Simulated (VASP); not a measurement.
# CoMo (P-6m2) in VASP: a series of runs

CoMo is run at these levels: LDA; tasks: single point.

All numbers are computed with VASP 6.6.1; they aren't measurements. Logs are shortened: lines on timing, memory, paths and dates and some standing lists are left out, and cuts for length are marked.

## (1) The cell of the first run

The structure is hexagonal, space group P-6m2 (No. 187). The conventional cell has a = 2.602 Å, b = 2.602 Å, c = 4.039 Å, α = 90.00°, β = 90.00°, γ = 120.00°. Co (site symmetry -6m2) has 6 Mo at 2.52 Å and 6 Co at 2.60 Å within 3.3 Å. Within 3.3 Å of Mo (site symmetry -6m2) lie 6 Co at 2.52 Å and 6 Mo at 2.60 Å.

## (2) Single point, LDA (11.84 Å³/atom)

Input file INCAR:

```
PREC = Accurate
ENCUT = 690
EDIFF = 1E-6
ISMEAR = -1
SIGMA = 0.05
LREAL = False
LASPH = True
NELM = 120
ALGO = Normal
ISIF = 2
LWAVE = False
LCHARG = True
LELF = True
LVHAR = True
NBANDS = 22
GGA_COMPAT = False
```

Input file KPOINTS:

```
regular mesh
0
Gamma
  14 14 8
```

Input file POSCAR:

```
CoMo
1.0
    2.6019242848      0.0000000000      0.0000000000
   -1.3009621424      2.2533325294      0.0000000000
    0.0000000000      0.0000000000      4.0392387682
Co Mo
1 1
Direct
    0.6666666667      0.3333333333      0.5000000000
    0.3333333333      0.6666666667      0.0000000000
```

Potentials or basis: VASP PAW LDA potentials, release 64 (Co_sv, Mo_sv).

Launch:

```sh
cat potpaw_LDA.64/Co_sv/POTCAR potpaw_LDA.64/Mo_sv/POTCAR > POTCAR
mpirun -np 1 vasp_std > vasp.out
```

OUTCAR:

```text
PREC = Accurate
   ENCUT = 690
   EDIFF = 1E-6
   ISMEAR = -1
   LREAL = False
   LASPH = True
   NELM = 120
   ISIF = 2

 ion  position               nearest neighbor table
   1  0.667  0.333  0.500-   2 2.52   2 2.52   2 2.52   2 2.52   2 2.52   2 2.52
   2  0.333  0.667  0.000-   1 2.52   1 2.52   1 2.52   1 2.52   1 2.52   1 2.52

  LATTYP: Found a hexagonal cell.
 ALAT       =     2.6019242848
 C/A-ratio  =     1.5524044231

  Lattice vectors:

 A1 = (   2.6019242848,   0.0000000000,   0.0000000000)
 A2 = (  -1.3009621424,   2.2533325294,   0.0000000000)
 A3 = (   0.0000000000,   0.0000000000,   4.0392387682)

Analysis of symmetry for initial positions (statically):
=====================================================================
 Subroutine PRICEL returns:
 Original cell was already a primitive cell.

 Routine SETGRP: Setting up the symmetry group for a
 hexagonal supercell.

 Subroutine GETGRP returns: Found 12 space group operations
 (whereof 12 operations were pure point group operations)
 out of a pool of 24 trial point group operations.

The static configuration has the point symmetry D_3h.

Analysis of symmetry for dynamics (positions and initial velocities):
=====================================================================
 Subroutine PRICEL returns:
 Original cell was already a primitive cell.

 Routine SETGRP: Setting up the symmetry group for a
 hexagonal supercell.

 Subroutine GETGRP returns: Found 12 space group operations
 (whereof 12 operations were pure point group operations)
 out of a pool of 24 trial point group operations.

The dynamic configuration has the point symmetry D_3h.

 Subroutine INISYM returns: Found 12 space group operations
 (whereof 12 operations are pure point group operations),
 and found     1 'primitive' translations

----------------------------------------------------------------------------------------

                                     Primitive cell

  volume of cell :      23.6821

  direct lattice vectors                    reciprocal lattice vectors
     2.601924285  0.000000000  0.000000000     0.384330938  0.221893570  0.000000000
    -1.300962142  2.253332529  0.000000000     0.000000000  0.443787141  0.000000000
     0.000000000  0.000000000  4.039238768     0.000000000  0.000000000  0.247571401

  length of vectors
     2.601924285  2.601924285  4.039238768     0.443787141  0.443787141  0.247571401

  position of ions in fractional coordinates (direct lattice)
     0.666666667  0.333333333  0.500000000
     0.333333333  0.666666667  0.000000000

  ion indices of the primitive-cell ions
   primitive index   ion index
                 1           1
                 2           2

----------------------------------------------------------------------------------------

 KPOINTS: regular mesh

Automatic generation of k-mesh.
 Grid dimensions read from file:
 generate k-points for:   14   14    8

 Generating k-lattice:

  Cartesian coordinates                     Fractional coordinates (reciprocal lattice)
     0.027452210  0.015849541  0.000000000     0.071428571  0.000000000  0.000000000
     0.000000000  0.031699081  0.000000000     0.000000000  0.071428571  0.000000000
     0.000000000  0.000000000  0.030946425     0.000000000  0.000000000  0.125000000

  Length of vectors
     0.031699081  0.031699081  0.030946425

  Shift w.r.t. Gamma in fractional coordinates (k-lattice)
     0.000000000  0.000000000  0.000000000

 Subroutine IBZKPT returns following result:
 ===========================================

 Found    120 irreducible k-points:

 Following reciprocal coordinates:
            Coordinates               Weight
  0.000000  0.000000  0.000000      1.000000
  0.071429  0.000000  0.000000      6.000000
  0.142857 -0.000000  0.000000      6.000000
  0.214286 -0.000000  0.000000      6.000000
  0.285714  0.000000  0.000000      6.000000
  0.357143 -0.000000  0.000000      6.000000
[... 16 lines left out ...]
  0.285714  0.285714  0.000000      6.000000
  0.357143  0.285714  0.000000      6.000000
 [... further k-points ...]
   k-points           NKPTS =    120   k-points in BZ     NKDIM =    120   number of bands    NBANDS=     22
   number of dos      NEDOS =    301   number of ions     NIONS =      2
   total plane-waves  NPLWV =  20736
   dimension x,y,z NGX =    24 NGY =   24 NGZ =   36
   dimension x,y,z NGXF=    48 NGYF=   48 NGZF=   72
   ions per type =               1   1
   NGX,Y,Z   is equivalent  to a cutoff of  15.33, 15.33, 14.82 a.u.
   NGXF,Y,Z  is equivalent  to a cutoff of  30.67, 30.67, 29.63 a.u.
 SYSTEM =  unknown system
   PREC   = accura    normal or accurate (medium, high low for compatibility)
   ISTART =      0    job   : 0-new  1-cont  2-samecut
   ICHARG =      2    charge: 1-file 2-atom 10-const
   ISPIN  =      1    spin polarized calculation?
   LNONCOLLINEAR =      F non collinear calculations
   LSORBIT =      F    spin-orbit coupling
[... 32 lines left out ...]
   LEPSILON=     F    determine dielectric tensor
   LRPA    =     F    only Hartree local field effects (RPA)
 non-spin polarized calculation
  energy-cutoff  :      690.00
  volume of cell :       23.68
 maximum number of plane-waves:      1008
 NGX is ok and might be reduce to    24
   NGX = 11   NGY = 11   NGZ = 17

 number of electron      31.0000021 magnetization

 Free energy of the ion-electron system (eV)
  ---------------------------------------------------
  ext. energy  EPLUGINS =         0.00000000
  ---------------------------------------------------
  free energy    TOTEN  =       -19.93648394 eV

  energy without entropy =      -19.91458512  energy(sigma->0) =      -19.92553453

 E-fermi :  13.7087     XC(G=0): -14.5433

 val. band max:       13.6954387774   @ k =   0.3571   0.2857   0.5000
 cond. band min:      13.7162471225   @ k =   0.2857   0.2857   0.3750
 fundamental gap:      0.0208083451
 Fermi energy:        13.7087491875

 k-point     1 :       0.0000    0.0000    0.0000
  band No.  band energies     occupation
      1     -80.2030      2.00000
      2     -46.8232      2.00000
      3     -44.2126      2.00000
      4     -43.9047      2.00000
      5     -43.9047      2.00000
      6     -21.1526      2.00000
[... 14 lines left out ...]
     21      25.3737      0.00000
     22      28.2551      0.00000

 k-point     2 :       0.0714    0.0000    0.0000
  band No.  band energies     occupation
      1     -80.2019      2.00000
      2     -46.8043      2.00000
      3     -44.2113      2.00000
      4     -43.9126      2.00000
      5     -43.9067      2.00000
      6     -21.1362      2.00000
[... 14 lines left out ...]
     21      25.3536      0.00000
     22      28.7826      0.00000

 k-point     3 :       0.1429   -0.0000    0.0000
  band No.  band energies     occupation
      1     -80.1989      2.00000
      2     -46.7507      2.00000
      3     -44.2078      2.00000
      4     -43.9348      2.00000
      5     -43.9125      2.00000
      6     -21.0899      2.00000
[... 14 lines left out ...]
     21      25.2759      0.00000
     22      29.9583      0.00000

 k-point     4 :       0.2143   -0.0000    0.0000
  band No.  band energies     occupation
      1     -80.1945      2.00000
      2     -46.6725      2.00000
      3     -44.2028      2.00000
      4     -43.9663      2.00000
      5     -43.9206      2.00000
      6     -21.0224      2.00000
[... 14 lines left out ...]
     21      25.0860      0.00000
     22      28.5640      0.00000

 k-point     5 :       0.2857    0.0000    0.0000
  band No.  band energies     occupation
      1     -80.1896      2.00000
      2     -46.5843      2.00000
      3     -44.1970      2.00000
      4     -44.0010      2.00000
      5     -43.9296      2.00000
      6     -21.2899      2.00000
[... 417 lines left out ...]
 k-point    22 :       0.3571    0.2143    0.0000
  band No.  band energies     occupation
      1     -80.1795      2.00000
      2     -46.3963      2.00000
      3     -44.1852      2.00000
      4     -44.0403      2.00000
      5     -43.9816      2.00000
      6     -21.7907      2.00000
[... 14 lines left out ...]
     21      23.3460      0.00000
     22      27.5396      0.00000

 k-point    23 :       0.2857    0.2857    0.0000
  band No.  band energies     occupation
      1     -80.1792      2.00000
      2     -46.3919      2.00000
      3     -44.1849      2.00000
      4     -44.0318      2.00000
      5     -43.9923      2.00000
      6     -21.6734      2.00000
[... 14 lines left out ...]
     21      22.4818      0.00000
     22      28.2344      0.00000

 k-point    24 :       0.3571    0.2857    0.0000
  band No.  band energies     occupation
      1     -80.1786      2.00000
      2     -46.3792      2.00000
      3     -44.1840      2.00000
      4     -44.0272      2.00000
      5     -44.0031      2.00000
      6     -21.6057      2.00000
[... 14 lines left out ...]
     21      21.9902      0.00000
     22      29.1175      0.00000

 [... further k-points ...]

------------------------ aborting loop because EDIFF is reached ----------------------------------------

  FORCE on cell =-STRESS in cart. coord.  units (eV):
  Direction    XX          YY          ZZ          XY          YZ          ZX
  --------------------------------------------------------------------------------------
  -------------------------------------------------------------------------------------
  Total        2.4879218      2.4879218      2.5495928      0.0000000      0.0000000     -0.0000000
  in kB      168.3169461    168.3169461    172.4892130      0.0000000      0.0000000     -0.0000000
  external PRESSURE =     169.7077018 kB  Pullay stress =       0.0000000 kB

 VOLUME and BASIS-vectors are now :
 -----------------------------------------------------------------------------
  energy-cutoff  :      690.00
  volume of cell :       23.68
      direct lattice vectors                 reciprocal lattice vectors
     2.601924285  0.000000000  0.000000000     0.384330938  0.221893570  0.000000000
    -1.300962142  2.253332529  0.000000000     0.000000000  0.443787141  0.000000000
     0.000000000  0.000000000  4.039238768     0.000000000  0.000000000  0.247571401

 POSITION                                       TOTAL-FORCE (eV/Angst)
 -----------------------------------------------------------------------------------
      1.30096      0.75111      2.01962        -0.000000      0.000000      0.000000
     -0.00000      1.50222      0.00000         0.000000      0.000000      0.000000
 -----------------------------------------------------------------------------------
    total drift:                               -0.000000      0.000000      0.000000

  FREE ENERGIE OF THE ION-ELECTRON SYSTEM (eV)
  ---------------------------------------------------
  free  energy   TOTEN  =       -19.9364839423 eV

  energy  without entropy=      -19.9145851249  energy(sigma->0) =      -19.92553453
```

Wall time 45 s (1 thread of Intel Xeon Platinum 8559C (Emerald Rapids), shared host); peak memory 0.2 GiB.

What came out:

```
Free energy            : -19.9365 eV
Pressure               : 17.0 GPa
Band gap on the k mesh : zero (an odd number of electrons rules out a gap without spin polarisation)
```

Stress tensor (GPa, compression positive):
```
16.83  0.00  0.00
 0.00 16.83  0.00
 0.00  0.00 17.25
```

Levels at points of the mesh, in eV from the Fermi level:
| k point | band 14 | band 15 | band 16 | band 17 | band 18 | band 19 |
| --- | --- | --- | --- | --- | --- | --- |
| (0.00, 0.00, 0.00) | -1.12 | -1.12 | -0.62 | -0.62 | 1.77 | 3.28 |
| (0.50, 0.00, 0.00) | -1.31 | -0.88 | 0.14 | 3.09 | 3.35 | 5.69 |
| (0.00, 0.00, 0.50) | -1.81 | -1.81 | -1.77 | 0.47 | 0.47 | 3.24 |
| (0.50, 0.00, 0.50) | -0.26 | 0.08 | 1.29 | 2.31 | 2.36 | 4.86 |

Caveat: the cell stands under pressure; the run has no spin polarisation. Spin polarisation is off, so any magnetic state and its effect on volume and gap are missing.

## (3) Single point, LDA (13.81 Å³/atom)

This run uses another cell than the first one, of 13.81 Å³/atom.

Input file INCAR:

```
PREC = Accurate ; ENCUT = 690
EDIFF = 1E-6 ; ISMEAR = -1
SIGMA = 0.05 ; LREAL = F
LASPH = T ; NELM = 120
ALGO = Normal ; ISIF = 2
LWAVE = F ; LCHARG = T
GGA = CA ; LELF = T
LVHAR = T ; NBANDS = 22
GGA_COMPAT = F
```

Input file KPOINTS:

```
Automatic mesh
0
Gamma
  14 14 8
```

Input file POSCAR:

```
CoMo
1.0
    2.7391149048      0.0000000000      0.0000000000
   -1.3695574524      2.3721430914      0.0000000000
    0.0000000000      0.0000000000      4.2522140935
Co Mo
1 1
Direct
    0.6666666667      0.3333333333      0.5000000000
    0.3333333333      0.6666666667      0.0000000000
```

Potentials or basis: VASP PAW LDA potentials, release 64 (Co_sv, Mo_sv).

Launch:

```sh
cat potpaw_LDA.64/Co_sv/POTCAR potpaw_LDA.64/Mo_sv/POTCAR > POTCAR
mpirun -np 1 vasp_std > vasp.out
```

It took 47 s on 1 thread of Intel Xeon 6975P-C (Granite Rapids), shared host; peak memory 0.22 GiB.

Results (log left out):

```yaml
Free_energy: -19.8074 eV
Pressure: -22.7 GPa
Band_gap_on_the_k_mesh: zero (an odd number of electrons rules out a gap without spin polarisation)
```

Stress tensor (GPa, compression positive):
```
-22.48   0.00   0.00
  0.00 -22.48   0.00
  0.00   0.00 -23.00
```

Levels at points of the mesh, in eV from the Fermi level:
```
           k point  band 14  band 15  band 16  band 17  band 18  band 19
(0.00, 0.00, 0.00)    -0.87    -0.87    -0.40    -0.40     1.39     2.71
(0.50, 0.00, 0.00)    -1.06    -0.67     0.11     2.54     2.62     4.65
(0.00, 0.00, 0.50)    -1.42    -1.42    -1.42     0.43     0.43     2.66
(0.50, 0.00, 0.50)    -0.18     0.06     1.14     1.82     2.06     3.88
```

Caveat: the cell stands under tension; the run has no spin polarisation.

## (4) Single point, LDA (10.53 Å³/atom)

This run uses another cell than the first one, of 10.53 Å³/atom.

INCAR: that of step 3 with these lines changed.

```diff
@@ -6,4 +6,3 @@
 LWAVE = F ; LCHARG = T
-GGA = CA ; LELF = T
-LVHAR = T ; NBANDS = 22
-GGA_COMPAT = F
+LELF = T ; LVHAR = T
+NBANDS = 22 ; GGA_COMPAT = F
```

KPOINTS is that of step 3.

Input file POSCAR:

```
CoMo
1.0
    2.5017494545      0.0000000000      0.0000000000
   -1.2508747272      2.1665785815      0.0000000000
    0.0000000000      0.0000000000      3.8837269186
Co Mo
1 1
Direct
    0.6666666667      0.3333333333      0.5000000000
    0.3333333333      0.6666666667      0.0000000000
```

Launch:

```sh
cat potpaw_LDA.64/Co_sv/POTCAR potpaw_LDA.64/Mo_sv/POTCAR > POTCAR
mpirun -np 1 vasp_std > vasp.out
```

Run time: 81 s. Hardware: 1 thread of Intel Xeon Platinum 8259CL at 2.50GHz (Skylake/Cascade Lake), shared host; peak memory 0.21 GiB.

It converged, with:

```
Free energy            : -19.2636 eV
Pressure               : 69.2 GPa
Band gap on the k mesh : zero (an odd number of electrons rules out a gap without spin polarisation)
```

Stress tensor (GPa, compression positive):
```
68.24  0.00  0.00
 0.00 68.24  0.00
 0.00  0.00 71.03
```

Levels at points of the mesh, in eV from the Fermi level:
| k point | band 14 | band 15 | band 16 | band 17 | band 18 | band 19 |
| --- | --- | --- | --- | --- | --- | --- |
| (0.00, 0.00, 0.00) | -1.36 | -1.36 | -0.86 | -0.86 | 2.21 | 3.73 |
| (0.50, 0.00, 0.00) | -1.52 | -1.06 | 0.16 | 3.56 | 4.05 | 6.58 |
| (0.00, 0.00, 0.50) | -2.19 | -2.19 | -2.09 | 0.48 | 0.48 | 3.71 |
| (0.50, 0.00, 0.50) | -0.32 | 0.09 | 1.36 | 2.65 | 2.75 | 5.81 |

Caveat: the cell stands under pressure; the run has no spin polarisation. Spin polarisation is off, so any magnetic state and its effect on volume and gap are missing.

## (5) Single point, LDA, collinear spin, ferromagnetic start (11.18 Å³/atom)

This run uses another cell than the first one, of 11.18 Å³/atom.

Input file INCAR:

```
SYSTEM = CoMo
ALGO = Normal ; EDIFF = 1E-6
ENCUT = 520 ; ISIF = 2
ISMEAR = -1 ; ISPIN = 2
LASPH = .True. ; LCHARG = .False.
LMAXMIX = 4 ; LORBIT = 11
LREAL = .False. ; LWAVE = .False.
MAGMOM = 2 0 ; NBANDS = 22
NELM = 150 ; PREC = Accurate
SIGMA = 0.05
```

Input file KPOINTS:

```
k-points
0
Gamma
  14 14 8
  0 0 0
```

Input file POSCAR:

```
CoMo
1.0
    2.5528196062      0.0000000000      0.0000000000
   -1.2764098031      2.2108066302      0.0000000000
    0.0000000000      0.0000000000      3.9630084479
Co Mo
1 1
Direct
    0.6666666667      0.3333333333      0.5000000000
    0.3333333333      0.6666666667      0.0000000000
```

Potentials or basis: VASP PAW LDA potentials, release 64 (Co, Mo_sv).

Launch:

```sh
cat potpaw_LDA.64/Co/POTCAR potpaw_LDA.64/Mo_sv/POTCAR > POTCAR
mpirun -np 1 vasp_std > vasp.out
```

It took 3.9 min on 1 thread of Intel Xeon 8259CL, shared host; peak memory 0.21 GiB.

Results (log left out):

```yaml
Free_energy: -19.6661 eV
Pressure: 39.2 GPa
Net_moment: 0.00 μB per cell
Valence_electrons_inside_the_program's_atomic_spheres: Co 8.64; Mo 13.08
```

Stress tensor (GPa, compression positive):
```
38.86  0.00  0.00
 0.00 38.86  0.00
 0.00  0.00 39.75
```

Levels at points of the mesh, in eV from the Fermi level:
Spin up:
| k point | band 10 | band 11 | band 12 | band 13 | band 14 | band 15 |
| --- | --- | --- | --- | --- | --- | --- |
| (0.00, 0.00, 0.00) | -1.24 | -1.24 | -0.73 | -0.73 | 1.98 | 3.50 |
| (0.50, 0.00, 0.00) | -1.41 | -0.97 | 0.14 | 3.30 | 3.68 | 6.11 |
| (0.00, 0.00, 0.50) | -1.98 | -1.98 | -1.91 | 0.47 | 0.47 | 3.46 |
| (0.50, 0.00, 0.50) | -0.28 | 0.08 | 1.33 | 2.52 | 2.52 | 5.29 |
Spin down:
| k point | band 8 | band 9 | band 10 | band 11 | band 12 | band 13 | band 14 | band 15 | band 16 | band 17 |
| --- | --- | --- | --- | --- | --- | --- | --- | --- | --- | --- |
| (0.00, 0.00, 0.00) | -1.83 | -1.60 | -1.24 | -1.24 | -0.73 | -0.73 | 1.98 | 3.50 | 3.50 | 12.48 |
| (0.50, 0.00, 0.00) | -2.35 | -1.67 | -1.41 | -0.97 | 0.15 | 3.30 | 3.68 | 6.11 | 8.86 | 11.42 |
| (0.00, 0.00, 0.50) | -2.04 | -2.04 | -1.97 | -1.97 | -1.91 | 0.47 | 0.47 | 3.46 | 3.46 | 14.18 |
| (0.50, 0.00, 0.50) | -3.26 | -1.29 | -0.28 | 0.08 | 1.33 | 2.52 | 2.52 | 5.29 | 6.13 | 10.48 |

Caveat: the cell stands under pressure; the moments typed at the start vanished in this run.

## (6) Summary

```tsv
cell	gap on the mesh (eV)	pressure (GPa)
a = 2.602, b = 2.602, c = 4.039 Å, angles 90.0, 90.0, 120.0°, 2 atoms	none	17.0
a = 2.739, b = 2.739, c = 4.252 Å, angles 90.0, 90.0, 120.0°, 2 atoms	none	-22.7
a = 2.502, b = 2.502, c = 3.884 Å, angles 90.0, 90.0, 120.0°, 2 atoms	none	69.2
```

Alike in all rows: task single point; level LDA; potentials or basis VASP PAW LDA potentials, release 64 (Co_sv, Mo_sv); no spin polarisation; k mesh 14 × 14 × 8; cutoff (eV) 690; smearing fermi-dirac 0.05 eV.

Caveats: the run has no spin polarisation; the cell stands under pressure (at least some runs); the cell stands under tension (at least some runs).

Absolute energies hang on the potentials; compare differences alone.

The gap in the log of VASP goes by the Fermi energy; the results here count the filled bands.